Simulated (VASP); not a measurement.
Input of a VASP 6.6.1 run:

The input POSCAR:

```
YH3O3
1.0
    6.3333250000      0.0000000000      0.0000000000
    0.0000000000      3.5146870000      0.0000000000
   -3.0710850000      0.0000000000      5.6606450000
Y H O
2 6 6
Direct
    0.3421470000      0.2500000000      0.1733260000
    0.6578530000      0.7500000000      0.8266740000
    0.8526900000      0.2500000000      0.6368600000
    0.2666430000      0.2500000000      0.6327320000
    0.8597370000      0.2500000000      0.1947860000
    0.1473100000      0.7500000000      0.3631400000
    0.7333570000      0.7500000000      0.3672680000
    0.1402630000      0.7500000000      0.8052140000
    0.9068760000      0.2500000000      0.8057860000
    0.3901720000      0.2500000000      0.5838680000
    0.6866260000      0.2500000000      0.0933170000
    0.0931240000      0.7500000000      0.1942140000
    0.6098280000      0.7500000000      0.4161320000
    0.3133740000      0.7500000000      0.9066830000
```

The input INCAR.step1:

```
  PREC = Accurate
  ENCUT = 520
  ISMEAR = -1
  SIGMA = 0.02
  LREAL = False
  LASPH = True
  NELM = 100
  NBANDS = 45
  GGA = PE
  ALGO = Normal
  EDIFF = 1E-4
  LWAVE = True
  LCHARG = False
```

File INCAR.step2:

```
  PREC = Accurate
  ENCUT = 520
  EDIFF = 1E-8
  ISMEAR = -1
  SIGMA = 0.02
  LREAL = False
  LASPH = True
  NELM = 100
  ALGO = Normal
  ISIF = 2
  LWAVE = False
  LCHARG = False
  METAGGA = R2SCAN
  LMIXTAU = True
  LEFG = True
  NBANDS = 45
  ISTART = 1
```

File KPOINTS:

```
Automatic mesh
0
Gamma
  4 6 4
```

Potentials or basis: VASP PAW PBE potentials, release 64 (Y_sv, H, O).

Launch:

```sh
$ cat potpaw_PBE.64/Y_sv/POTCAR potpaw_PBE.64/H/POTCAR potpaw_PBE.64/O/POTCAR > POTCAR
$ cp INCAR.step1 INCAR
$ mpirun -np 1 vasp_std > vasp.out
$ cp INCAR.step2 INCAR
$ mpirun -np 1 vasp_std > vasp.out
```

(1) What does it give for the pressure?

(2) Predict the largest force.

(3) Estimate the band gap on the k mesh.

Answers

(1) -4.2 GPa.

(2) 0.293 eV/Å.

(3) 4.47 eV.

Caveat: the cell stands under tension; without QUAD_EFG the Cq values of the log hold for a quadrupole moment of 1 mb, not for the nuclei; the PAW data sets were made with another functional, which shifts forces and pressure a little.

Time and hardware: the VASP run behind this (14 atoms in its input) took 10 min on one MPI rank of Intel Xeon 6975P-C (Granite Rapids). The host was shared with other jobs.
